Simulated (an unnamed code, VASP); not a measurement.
## One calculation of Ir, two programs

```
Ir
1.0
     2.70838    0.00000    0.00000
    -1.35419    2.34553    0.00000
     0.00000    0.00000   11.84554
Ir
5
Direct
  0.66667 0.33333 0.12663
  0.33333 0.66667 0.31331
  0.00000 0.00000 0.50000
  0.66667 0.33333 0.68669
  0.33333 0.66667 0.87337
```

Alike in both runs: task single point; functional PBEsol; k mesh 15 × 15 × 1; occupations gaussian, width 0.1 eV; no spin polarisation.

```csv
,VASP,unnamed code
version,VASP 6.6.1,unnamed code
potentials or method,"VASP PAW PBE potentials, release 64 (Ir)","scalar-relativistic, plane waves, PAW"
plane-wave cutoff (eV),520,420
valence electrons in the cell,45,85
```

VASP gave:

| Quantity | Value |
| --- | --- |
| gap on the k mesh at the Fermi level (eV) | none |
| rms of the force components (eV/Å) | 0.361 |

**Question.** Estimate the unnamed code's values.

**Answer.** gap on the k mesh at the Fermi level (eV): none; rms of the force components (eV/Å): 0.349.

VASP's potentials were made for PBE, not for PBEsol. Atom by atom the forces differ by 0.014 eV/Å (rms over components). A gap of «none» marks a metal or a gap that the smearing closes. VASP's potentials hold 45 valence electrons a cell and the unnamed code's 85, so a difference there can come from the potentials and not from the codes. The unnamed code's warnings: vacuum below fermi, vacuum density over bound.

Neither program's run includes spin-orbit coupling.

Cost of the runs:

- unnamed code: 12 s of wall time on 1 thread of an Arm Neoverse V1, started by `dft run input.yaml --threads 1 --pin off --max-ram 2560MiB --backend cpu --events-out ev --progress --plain --runs-dir out`.

Each run was timed once on a shared host, so it is rough. A time includes anything else that the run computed. The unnamed code was a development build. These times show the scale of the cost.
